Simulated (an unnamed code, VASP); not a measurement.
## Cu in VASP and in the unnamed code

```
CELL_PARAMETERS angstrom
0.00000 1.75882 1.75882
1.75882 0.00000 1.75882
1.75882 1.75882 0.00000
ATOMIC_POSITIONS crystal
Cu 0.00000 0.00000 0.00000
```

Alike in both runs: task single point; functional LDA; k mesh 15 × 15 × 15; occupations gaussian, width 0.2 eV; no spin polarisation.

|  | VASP | unnamed code |
| --- | --- | --- |
| version | VASP 6.6.1 | unnamed code |
| potentials or method | VASP PAW LDA potentials, release 64 (Cu), cutoff 520 eV | plane waves (420 eV) with PAW, scalar-relativistic |
| valence electrons in the cell | 11 | 19 |

|  | VASP | unnamed code | unnamed code less VASP |
| --- | --- | --- | --- |
| pressure (GPa) | 0.8 | 0.0 | -0.86 |

LDA's correlation is that of Perdew and Zunger in VASP and of Perdew and Wang (1992) in the unnamed code. VASP's potentials hold 11 valence electrons a cell and the unnamed code's 19, so a difference there can come from the potentials and not from the codes.

Cost of the runs:

- unnamed code: 1.2 s of wall time on 2 threads of an Arm Neoverse N1, started by `dft run input.yaml --threads 2 --pin off --max-ram 5120MiB --backend cpu --events-out ev --progress --plain --runs-dir out`.

Each time is that of a single run on a shared host, so it is rough. A time includes anything else that the run computed. The unnamed code was a development build.
